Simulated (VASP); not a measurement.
# Sn (Fd-3m) in VASP: single point with BLYP

Aim: the single point of Sn with BLYP.

All numbers are computed with VASP 6.6.1; they aren't measurements. Logs are shortened: lines on timing, memory, paths and dates and some standing lists are left out, and cuts for length are marked.

## 1. The cell of the first run

It takes space group Fd-3m (No. 227, cubic). The conventional cell has a = 6.814 Å, b = 6.814 Å, c = 6.814 Å, α = 90.00°, β = 90.00°, γ = 90.00°. Sn (site symmetry -43m) has 4 Sn at 2.95 Å within 3.9 Å.

This isn't the form of Sn at room conditions, which is tetragonal (white tin).

## 2. Single point, BLYP, non-collinear spin, zero start, spin-orbit coupling

File INCAR:

```
AGGAC    = 1.0          
AGGAX    = 1.0          
ALDAC    = 0.0          
ALDAX    = 1.0          
ALGO     = Normal         # electronic algorithm
EDIFF    = 1E-6           # SCF threshold, eV
ENCUT    = 500            # plane-wave cutoff, eV
GGA      = B5             # functional
GGA_COMPAT= F            
ISIF     = 2              # what is computed and relaxed
ISMEAR   = -1             # smearing method
LASPH    = T              # aspherical terms in the spheres
LCHARG   = T              # write CHGCAR
LORBIT   = 11             # projections on sites
LORBMOM  = T            
LREAL    = F              # projectors in reciprocal space
LSORBIT  = T              # spin-orbit coupling
LVHAR    = T            
LWAVE    = F              # write WAVECAR
MAGMOM   = 0 0 0 0 0 0    # initial moments
NBANDS   = 40             # bands
NELM     = 200            # most SCF steps
PREC     = Accurate       # precision mode
SIGMA    = 0.1            # smearing width, eV
```

File KPOINTS:

```
k-points
0
Gamma
  8 8 8
```

File POSCAR:

```
Sn
1.0
    0.0000000000      3.4072281013      3.4072281013
    3.4072281013      0.0000000000      3.4072281013
    3.4072281013      3.4072281013      0.0000000000
Sn
2
Direct
    0.5000000000      0.5000000000      0.5000000000
    0.7500000000      0.7500000000      0.7500000000
```

Potentials or basis: VASP PAW PBE potentials, release 64 (Sn_d).

Command:

```console
cat potpaw_PBE.64/Sn_d/POTCAR > POTCAR
mpirun -np 1 vasp_ncl > vasp.out
```

OUTCAR:

```text
EDIFF = 1E-6
   ENCUT = 500
   GGA = B5
   ISIF = 2
   ISMEAR = -1
   LASPH = T
   LORBIT = 11
   LREAL = F
   LSORBIT = T
   NELM = 200
   PREC = Accurate

 ion  position               nearest neighbor table
   1  0.500  0.500  0.500-   2 2.95   2 2.95   2 2.95   2 2.95
   2  0.750  0.750  0.750-   1 2.95   1 2.95   1 2.95   1 2.95

  LATTYP: Found a face centered cubic cell.
 ALAT       =     6.8144562026

  Lattice vectors:

 A1 = (   0.0000000000,   3.4072281013,   3.4072281013)
 A2 = (   3.4072281013,   0.0000000000,   3.4072281013)
 A3 = (   3.4072281013,   3.4072281013,   0.0000000000)

Analysis of symmetry for initial positions (statically):
=====================================================================
 Subroutine PRICEL returns:
 Original cell was already a primitive cell.

 Routine SETGRP: Setting up the symmetry group for a
 face centered cubic supercell.

 Subroutine GETGRP returns: Found 48 space group operations
 (whereof 24 operations were pure point group operations)
 out of a pool of 48 trial point group operations.

The static configuration has the point symmetry T_d .
 The point group associated with its full space group is O_h .

Analysis of symmetry for dynamics (positions and initial velocities):
=====================================================================
 Subroutine PRICEL returns:
 Original cell was already a primitive cell.

 Routine SETGRP: Setting up the symmetry group for a
 face centered cubic supercell.

 Subroutine GETGRP returns: Found 48 space group operations
 (whereof 24 operations were pure point group operations)
 out of a pool of 48 trial point group operations.

The dynamic configuration has the point symmetry T_d .
 The point group associated with its full space group is O_h .

Analysis of structural, dynamic, and magnetic symmetry:
=====================================================================
 Subroutine PRICEL returns:
 Original cell was already a primitive cell.

 Routine SETGRP: Setting up the symmetry group for a
 face centered cubic supercell.

 Subroutine GETGRP returns: Found 48 space group operations
 (whereof 24 operations were pure point group operations)
 out of a pool of 48 trial point group operations.

The overall configuration has the point symmetry T_d .
[... 1214 lines left out ...]
      3.40723      3.40723      3.40723         0.000000      0.000000      0.000000
      5.11084      5.11084      5.11084        -0.000000     -0.000000     -0.000000
 -----------------------------------------------------------------------------------
    total drift:                                0.000000      0.000000      0.000000

  FREE ENERGIE OF THE ION-ELECTRON SYSTEM (eV)
  ---------------------------------------------------
  free  energy   TOTEN  =        -6.5820721874 eV

  energy  without entropy=       -6.5707585392  energy(sigma->0) =       -6.57641536

 orbital moment (x)

 # of ion     p       d       tot
 ----------------------------------------
  1         0.000   0.000   0.000
  2        -0.000   0.000  -0.000
 ----------------------------------------
           -0.000   0.000  -0.000

 orbital moment (y)

 # of ion     p       d       tot
 ----------------------------------------
  1         0.000   0.000   0.000
  2         0.000   0.000   0.000
 ----------------------------------------
            0.000   0.000   0.000

 orbital moment (z)

 # of ion     p       d       tot
 ----------------------------------------
  1         0.000   0.000   0.000
  2         0.000  -0.000  -0.000
 ----------------------------------------
            0.000   0.000   0.000

 Spin-Orbit-Coupling matrix elements

 Ion:    1  E_soc:     -0.1213829
 l=   1
     0.0000000    -0.0140097    -0.0140097
    -0.0140097     0.0000000    -0.0140097
    -0.0140097    -0.0140097     0.0000000
 l=   2
     0.0000000    -0.0012301     0.0000000    -0.0012301    -0.0049907
    -0.0012301     0.0000000    -0.0037430    -0.0012301    -0.0012477
     0.0000000    -0.0037430     0.0000000    -0.0037430     0.0000000
    -0.0012301    -0.0012301    -0.0037430     0.0000000    -0.0012477
    -0.0049907    -0.0012477     0.0000000    -0.0012477     0.0000000
 l=   3
     0.0000000     0.0000000     0.0000000     0.0000000     0.0000000     0.0000000     0.0000000
     0.0000000     0.0000000     0.0000000     0.0000000     0.0000000     0.0000000     0.0000000
     0.0000000     0.0000000     0.0000000     0.0000000     0.0000000     0.0000000     0.0000000
     0.0000000     0.0000000     0.0000000     0.0000000     0.0000000     0.0000000     0.0000000
     0.0000000     0.0000000     0.0000000     0.0000000     0.0000000     0.0000000     0.0000000
     0.0000000     0.0000000     0.0000000     0.0000000     0.0000000     0.0000000     0.0000000
     0.0000000     0.0000000     0.0000000     0.0000000     0.0000000     0.0000000     0.0000000

 Ion:    2  E_soc:     -0.1213829
 l=   1
     0.0000000    -0.0140097    -0.0140097
    -0.0140097     0.0000000    -0.0140097
    -0.0140097    -0.0140097     0.0000000
 l=   2
     0.0000000    -0.0012301     0.0000000    -0.0012301    -0.0049907
    -0.0012301     0.0000000    -0.0037430    -0.0012301    -0.0012477
     0.0000000    -0.0037430     0.0000000    -0.0037430     0.0000000
    -0.0012301    -0.0012301    -0.0037430     0.0000000    -0.0012477
    -0.0049907    -0.0012477     0.0000000    -0.0012477     0.0000000
 l=   3
     0.0000000     0.0000000     0.0000000     0.0000000     0.0000000     0.0000000     0.0000000
     0.0000000     0.0000000     0.0000000     0.0000000     0.0000000     0.0000000     0.0000000
     0.0000000     0.0000000     0.0000000     0.0000000     0.0000000     0.0000000     0.0000000
     0.0000000     0.0000000     0.0000000     0.0000000     0.0000000     0.0000000     0.0000000
     0.0000000     0.0000000     0.0000000     0.0000000     0.0000000     0.0000000     0.0000000
     0.0000000     0.0000000     0.0000000     0.0000000     0.0000000     0.0000000     0.0000000
     0.0000000     0.0000000     0.0000000     0.0000000     0.0000000     0.0000000     0.0000000

 total charge

# of ion       s       p       d       tot
------------------------------------------
    1        1.199   1.085   9.958  12.242
    2        1.199   1.085   9.958  12.242
--------------------------------------------------
tot          2.398   2.169  19.916  24.484

 magnetization (x)

# of ion       s       p       d       tot
------------------------------------------
    1       -0.000  -0.000   0.000  -0.000
    2       -0.000   0.000  -0.000  -0.000
--------------------------------------------------
tot         -0.000  -0.000  -0.000  -0.000

 magnetization (y)

# of ion       s       p       d       tot
------------------------------------------
    1       -0.000   0.000  -0.000  -0.000
    2       -0.000  -0.000   0.000  -0.000
--------------------------------------------------
tot         -0.000  -0.000  -0.000  -0.000

 magnetization (z)

# of ion       s       p       d       tot
------------------------------------------
    1       -0.000   0.000   0.000   0.000
    2        0.000  -0.000   0.000  -0.000
--------------------------------------------------
tot         -0.000   0.000   0.000   0.000
```

OSZICAR:

```text
N       E                     dE             d eps       ncg     rms          rms(c)
DAV:   1     0.290635026172E+03    0.29064E+03   -0.13755E+04  2528   0.191E+03
DAV:   2     0.358348368351E+02   -0.25480E+03   -0.24783E+03  2320   0.559E+02
DAV:   3    -0.463261002983E+01   -0.40467E+02   -0.40142E+02  2744   0.185E+02
DAV:   4    -0.658853170050E+01   -0.19559E+01   -0.19545E+01  2616   0.460E+01
DAV:   5    -0.665055891004E+01   -0.62027E-01   -0.62025E-01  3024   0.834E+00    0.270E+00
DAV:   6    -0.660411888100E+01    0.46440E-01   -0.45999E-02  3184   0.261E+00    0.155E+00
DAV:   7    -0.658127596649E+01    0.22843E-01   -0.39087E-02  2488   0.230E+00    0.101E+00
DAV:   8    -0.658143309288E+01   -0.15713E-03   -0.56387E-03  3256   0.561E-01    0.149E-01
DAV:   9    -0.658197221417E+01   -0.53912E-03   -0.17310E-03  2664   0.563E-01    0.301E-02
DAV:  10    -0.658205991564E+01   -0.87701E-04   -0.15906E-04  2680   0.168E-01    0.188E-02
DAV:  11    -0.658207148327E+01   -0.11568E-04   -0.19653E-05  3104   0.354E-02    0.543E-03
DAV:  12    -0.658207218738E+01   -0.70412E-06   -0.85452E-07  2112   0.784E-03
   1 F= -.65820722E+01 E0= -.65764154E+01  d E =-.113136E-01  mag=     0.0000     0.0000    -0.0000
```

Wall time 5.2 min (1 thread of Oxide Virtual Turin-like, shared host); peak memory 0.4 GiB.

What came out:

```
Free energy                                           : -6.5821 eV
Pressure                                              : 0.1 GPa
Net moment                                            : 0.00 μB per cell
Valence electrons inside the program's atomic spheres : Sn 12.24
```

Moments on the atoms (μB; x, y, z):
```
Sn  0.00 0.00 0.00
Sn  0.00 0.00 0.00
```

Caveat: the PAW data sets were made with another functional, which shifts forces and pressure a little.
